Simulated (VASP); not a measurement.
# GaSb (F-43m) in VASP: single point with PBEsol

Aim: the single point of GaSb with PBEsol.

Program: VASP 6.6.1. These are calculated values, not measurements. Logs are shortened: lines on timing, memory, paths and dates and some standing lists are left out, and cuts for length are marked.

## (1) The cell of the first run

It takes space group F-43m (No. 216, cubic). The conventional cell has a = 6.111 Å, b = 6.111 Å, c = 6.111 Å, α = 90.00°, β = 90.00°, γ = 90.00°. Within 3.5 Å of Ga (site symmetry -43m) lie 4 Sb at 2.65 Å. Within 3.5 Å of Sb (site symmetry -43m) lie 4 Ga at 2.65 Å.

## (2) Single point, PBEsol

INCAR reads:

```
PREC     = Accurate       # precision mode
ENCUT    = 500            # plane-wave cutoff, eV
EDIFF    = 1E-6           # SCF threshold, eV
ISMEAR   = 0              # smearing method
SIGMA    = 0.1            # smearing width, eV
LREAL    = False          # projectors in reciprocal space
LASPH    = True           # aspherical terms in the spheres
NELM     = 120            # most SCF steps
ALGO     = Normal         # electronic algorithm
ISIF     = 2              # what is computed and relaxed
LWAVE    = False          # write WAVECAR
LCHARG   = True           # write CHGCAR
GGA      = PS             # functional
LELF     = True           # ELF
LVHAR    = True         
NBANDS   = 16             # bands
GGA_COMPAT= False
```

KPOINTS reads:

```
regular mesh
0
Gamma
  18 18 18
```

POSCAR reads:

```
GaSb
1.0
    0.0000000000      3.0556525791      3.0556525791
    3.0556525791      0.0000000000      3.0556525791
    3.0556525791      3.0556525791      0.0000000000
Ga Sb
1 1
Direct
    0.0000000000      0.0000000000      0.0000000000
    0.2500000000      0.2500000000      0.2500000000
```

Potentials or basis: VASP PAW PBE potentials, release 64 (Ga_d, Sb).

The run is started by

```console
$ cat potpaw_PBE.64/Ga_d/POTCAR potpaw_PBE.64/Sb/POTCAR > POTCAR
$ mpirun -np 1 vasp_std > vasp.out
```

OUTCAR:

```text
PREC = Accurate
   ENCUT = 500
   EDIFF = 1E-6
   ISMEAR = 0
   LREAL = False
   LASPH = True
   NELM = 120
   ISIF = 2
   GGA = PS

 ion  position               nearest neighbor table
   1  0.000  0.000  0.000-   2 2.65   2 2.65   2 2.65   2 2.65
   2  0.250  0.250  0.250-   1 2.65   1 2.65   1 2.65   1 2.65

  LATTYP: Found a face centered cubic cell.
 ALAT       =     6.1113051582

  Lattice vectors:

 A1 = (   0.0000000000,   3.0556525791,   3.0556525791)
 A2 = (   3.0556525791,   0.0000000000,   3.0556525791)
 A3 = (   3.0556525791,   3.0556525791,   0.0000000000)

Analysis of symmetry for initial positions (statically):
=====================================================================
 Subroutine PRICEL returns:
 Original cell was already a primitive cell.

 Routine SETGRP: Setting up the symmetry group for a
 face centered cubic supercell.

 Subroutine GETGRP returns: Found 24 space group operations
 (whereof 24 operations were pure point group operations)
 out of a pool of 48 trial point group operations.

The static configuration has the point symmetry T_d .

Analysis of symmetry for dynamics (positions and initial velocities):
=====================================================================
 Subroutine PRICEL returns:
 Original cell was already a primitive cell.

 Routine SETGRP: Setting up the symmetry group for a
 face centered cubic supercell.

 Subroutine GETGRP returns: Found 24 space group operations
 (whereof 24 operations were pure point group operations)
 out of a pool of 48 trial point group operations.

The dynamic configuration has the point symmetry T_d .

 Subroutine INISYM returns: Found 24 space group operations
 (whereof 24 operations are pure point group operations),
 and found     1 'primitive' translations

----------------------------------------------------------------------------------------

                                     Primitive cell

  volume of cell :      57.0613

  direct lattice vectors                    reciprocal lattice vectors
     0.000000000  3.055652579  3.055652579    -0.163631168  0.163631168  0.163631168
     3.055652579  0.000000000  3.055652579     0.163631168 -0.163631168  0.163631168
     3.055652579  3.055652579  0.000000000     0.163631168  0.163631168 -0.163631168

  length of vectors
     4.321345319  4.321345319  4.321345319     0.283417496  0.283417496  0.283417496

  position of ions in fractional coordinates (direct lattice)
     0.000000000  0.000000000  0.000000000
     0.250000000  0.250000000  0.250000000

  ion indices of the primitive-cell ions
   primitive index   ion index
                 1           1
                 2           2

----------------------------------------------------------------------------------------

 KPOINTS: regular mesh

Automatic generation of k-mesh.
 Grid dimensions read from file:
 generate k-points for:   18   18   18

 Generating k-lattice:

  Cartesian coordinates                     Fractional coordinates (reciprocal lattice)
    -0.009090620  0.009090620  0.009090620     0.055555556  0.000000000  0.000000000
     0.009090620 -0.009090620  0.009090620     0.000000000  0.055555556  0.000000000
     0.009090620  0.009090620 -0.009090620     0.000000000  0.000000000  0.055555556

  Length of vectors
     0.015745416  0.015745416  0.015745416

  Shift w.r.t. Gamma in fractional coordinates (k-lattice)
     0.000000000  0.000000000  0.000000000

 Subroutine IBZKPT returns following result:
 ===========================================

 Found    195 irreducible k-points:

 Following reciprocal coordinates:
            Coordinates               Weight
  0.000000  0.000000  0.000000      1.000000
  0.055556  0.000000  0.000000      8.000000
  0.111111  0.000000  0.000000      8.000000
  0.166667  0.000000  0.000000      8.000000
  0.222222  0.000000  0.000000      8.000000
  0.277778  0.000000  0.000000      8.000000
[... 16 lines left out ...]
 -0.277778  0.055556  0.000000     24.000000
 -0.222222  0.055556  0.000000     24.000000
 [... further k-points ...]
   k-points           NKPTS =    195   k-points in BZ     NKDIM =    195   number of bands    NBANDS=     16
   number of dos      NEDOS =    301   number of ions     NIONS =      2
   total plane-waves  NPLWV =  32768
   dimension x,y,z NGX =    32 NGY =   32 NGZ =   32
   dimension x,y,z NGXF=    64 NGYF=   64 NGZF=   64
   ions per type =               1   1
   NGX,Y,Z   is equivalent  to a cutoff of  12.31, 12.31, 12.31 a.u.
   NGXF,Y,Z  is equivalent  to a cutoff of  24.62, 24.62, 24.62 a.u.
 SYSTEM =  unknown system
   PREC   = accura    normal or accurate (medium, high low for compatibility)
   ISTART =      0    job   : 0-new  1-cont  2-samecut
   ICHARG =      2    charge: 1-file 2-atom 10-const
   ISPIN  =      1    spin polarized calculation?
   LNONCOLLINEAR =      F non collinear calculations
   LSORBIT =      F    spin-orbit coupling
   LASPH  =      T    aspherical Exc in radial PAW
   ENCUT  =  500.0 eV  36.75 Ry    6.06 a.u.   7.88  7.88  7.88*2*pi/ulx,y,z
   NELM   =    120;   NELMIN=  2; NELMDL= -5     # of ELM steps
   EDIFF  = 0.1E-05   stopping-criterion for ELM
   LREAL  =      F    real-space projection
   EDIFFG = 0.1E-04   stopping-criterion for IOM
   NSW    =      0    number of steps for IOM
   IBRION =     -1    ionic relax: 0-MD 1-quasi-New 2-CG
   NFREE  =      0    steps in history (QN), initial steepest desc. (CG)
   ISIF   =      2    stress and relaxation
   ISYM   =      2    0-nonsym 1-usesym 2-fastsym
   POTIM  = 0.5000    time-step for ionic-motion
   TEBEG  =    0.0;   TEEND  =   0.0 temperature during run
   PSTRESS=    0.0 pullay stress
   NELECT =      18.0000    total number of electrons
   NUPDOWN=      -1.0000    fix difference up-down
   EMIN   =  10.00;   EMAX   =-10.00  energy-range for DOS
   EFERMI =   0.00;   METHOD = LEGACY
   ISMEAR =     0;   SIGMA  =   0.10  broadening in eV -4-tet -1-fermi 0-gaus
   EFERMI_NEDOS =   21; number of points for ismear=-14 and -15
   IALGO  =     38    algorithm
   IMIX   =      4    mixing-type and parameters
     AMIX     =   0.40;   BMIX     =  1.00
     AMIX_MAG =   1.60;   BMIX_MAG =  1.00
  volume/ion in A,a.u.               =      28.53       192.53
  Fermi-wavevector in a.u.,A,eV,Ry     =   1.114427  2.105962 16.897727  1.241948
  Thomas-Fermi vector in A             =   2.251022
   LORBIT       =      0    0 simple, 1 ext, 2 COOP (PROOUT), +10 PAW based schemes
   GGA     = PS    functional components
   LHFCALC =     F    Hartree Fock is set to
   AEXX    =    0.0000 exact exchange contribution
   IVDW    =     0    specifies the selected vdW correction
   LEPSILON=     F    determine dielectric tensor
   LRPA    =     F    only Hartree local field effects (RPA)
 non-spin polarized calculation
 Gauss-broadening in eV      SIGMA  =   0.10
  energy-cutoff  :      500.00
  volume of cell :       57.06
 maximum number of plane-waves:      1465
   NGX = 15   NGY = 15   NGZ = 15

 number of electron      17.9999985 magnetization

 Free energy of the ion-electron system (eV)
  ---------------------------------------------------
  ext. energy  EPLUGINS =         0.00000000
  ---------------------------------------------------
  free energy    TOTEN  =        -8.15577638 eV

  energy without entropy =       -8.15572525  energy(sigma->0) =       -8.15575082

 E-fermi :   4.8526     XC(G=0):  -9.2815

 val. band max:        4.7774682296   @ k =   0.0000   0.0000   0.0000
 cond. band min:       5.1173648577   @ k =   0.5000   0.0000   0.0000
 fundamental gap:      0.3398966281
 Fermi energy:         4.8526278872

 k-point     1 :       0.0000    0.0000    0.0000
  band No.  band energies     occupation
      1     -10.2391      2.00000
      2     -10.2391      2.00000
      3     -10.2391      2.00000
      4     -10.1882      2.00000
      5     -10.1882      2.00000
      6      -6.7635      2.00000
[... 8 lines left out ...]
     15      13.3704      0.00000
     16      13.3704      0.00000

 k-point     2 :       0.0556    0.0000    0.0000
  band No.  band energies     occupation
      1     -10.2400      2.00000
      2     -10.2387      2.00000
      3     -10.2387      2.00000
      4     -10.1883      2.00000
      5     -10.1883      2.00000
      6      -6.7314      2.00000
[... 8 lines left out ...]
     15      13.0434      0.00000
     16      13.0434      0.00000

 k-point     3 :       0.1111    0.0000    0.0000
  band No.  band energies     occupation
      1     -10.2426      2.00000
      2     -10.2376      2.00000
      3     -10.2376      2.00000
      4     -10.1884      2.00000
      5     -10.1884      2.00000
      6      -6.6359      2.00000
[... 8 lines left out ...]
     15      12.6178      0.00000
     16      12.6178      0.00000

 k-point     4 :       0.1667    0.0000    0.0000
  band No.  band energies     occupation
      1     -10.2465      2.00000
      2     -10.2360      2.00000
      3     -10.2360      2.00000
      4     -10.1885      2.00000
      5     -10.1885      2.00000
      6      -6.4796      2.00000
[... 8 lines left out ...]
     15      12.3331      0.00000
     16      12.3331      0.00000

 k-point     5 :       0.2222    0.0000    0.0000
  band No.  band energies     occupation
      1     -10.2512      2.00000
      2     -10.2340      2.00000
      3     -10.2340      2.00000
      4     -10.1886      2.00000
      5     -10.1886      2.00000
      6      -6.2677      2.00000
[... 8 lines left out ...]
     15      12.2572      0.00000
     16      12.2572      0.00000

 k-point     6 :       0.2778    0.0000    0.0000
  band No.  band energies     occupation
      1     -10.2562      2.00000
      2     -10.2321      2.00000
      3     -10.2321      2.00000
      4     -10.1886      2.00000
      5     -10.1886      2.00000
      6      -6.0095      2.00000
[... 8 lines left out ...]
     15      12.4287      0.00000
     16      12.4287      0.00000
[... 267 lines left out ...]
 k-point    21 :      -0.3889    0.0556    0.0000
  band No.  band energies     occupation
      1     -10.2660      2.00000
      2     -10.2286      2.00000
      3     -10.2283      2.00000
      4     -10.1886      2.00000
      5     -10.1880      2.00000
      6      -5.3273      2.00000
[... 8 lines left out ...]
     15      13.2338      0.00000
     16      14.4023      0.00000

 k-point    22 :      -0.3333    0.0556    0.0000
  band No.  band energies     occupation
      1     -10.2628      2.00000
      2     -10.2299      2.00000
      3     -10.2293      2.00000
      4     -10.1889      2.00000
      5     -10.1880      2.00000
      6      -5.5989      2.00000
[... 8 lines left out ...]
     15      12.5900      0.00000
     16      13.7410      0.00000

 k-point    23 :      -0.2778    0.0556    0.0000
  band No.  band energies     occupation
      1     -10.2585      2.00000
      2     -10.2316      2.00000
      3     -10.2306      2.00000
      4     -10.1892      2.00000
      5     -10.1881      2.00000
      6      -5.8891      2.00000
[... 8 lines left out ...]
     15      12.1281      0.00000
     16      13.1920      0.00000

 k-point    24 :      -0.2222    0.0556    0.0000
  band No.  band energies     occupation
      1     -10.2537      2.00000
      2     -10.2335      2.00000
      3     -10.2324      2.00000
      4     -10.1892      2.00000
      5     -10.1881      2.00000
      6      -6.1589      2.00000
[... 8 lines left out ...]
     15      11.9394      0.00000
     16      12.8390      0.00000

 [... further k-points ...]

------------------------ aborting loop because EDIFF is reached ----------------------------------------

  FORCE on cell =-STRESS in cart. coord.  units (eV):
  Direction    XX          YY          ZZ          XY          YZ          ZX
  --------------------------------------------------------------------------------------
  -------------------------------------------------------------------------------------
  Total        0.0327181      0.0327181      0.0327181     -0.0000000      0.0000000     -0.0000000
  in kB        0.9186628      0.9186628      0.9186628     -0.0000000      0.0000000     -0.0000000
  external PRESSURE =       0.9186628 kB  Pullay stress =       0.0000000 kB

 VOLUME and BASIS-vectors are now :
 -----------------------------------------------------------------------------
  energy-cutoff  :      500.00
  volume of cell :       57.06
      direct lattice vectors                 reciprocal lattice vectors
     0.000000000  3.055652579  3.055652579    -0.163631168  0.163631168  0.163631168
     3.055652579  0.000000000  3.055652579     0.163631168 -0.163631168  0.163631168
     3.055652579  3.055652579  0.000000000     0.163631168  0.163631168 -0.163631168

 POSITION                                       TOTAL-FORCE (eV/Angst)
 -----------------------------------------------------------------------------------
      0.00000      0.00000      0.00000        -0.000000      0.000000     -0.000000
      1.52783      1.52783      1.52783         0.000000     -0.000000      0.000000
 -----------------------------------------------------------------------------------
    total drift:                                0.000000      0.000000      0.000000

  FREE ENERGIE OF THE ION-ELECTRON SYSTEM (eV)
  ---------------------------------------------------
  free  energy   TOTEN  =        -8.1557763836 eV

  energy  without entropy=       -8.1557252538  energy(sigma->0) =       -8.15575082
```

Run time: 1.9 min. Hardware: 1 thread of Intel Xeon 8481C, shared host; peak memory 0.31 GiB.

What came out:

- Free energy: -8.1558 eV
- Pressure: 0.1 GPa
- Band gap on the k mesh: 0.01 eV

Caveat: the smearing spreads over this small gap; semilocal functionals underestimate gaps, and a narrow one can read as zero; the PAW data sets were made with another functional, which shifts forces and pressure a little; spin-orbit coupling is left out, which moves the levels of the heavy elements.

The gap in the log of VASP goes by the Fermi energy; the results here count the filled bands.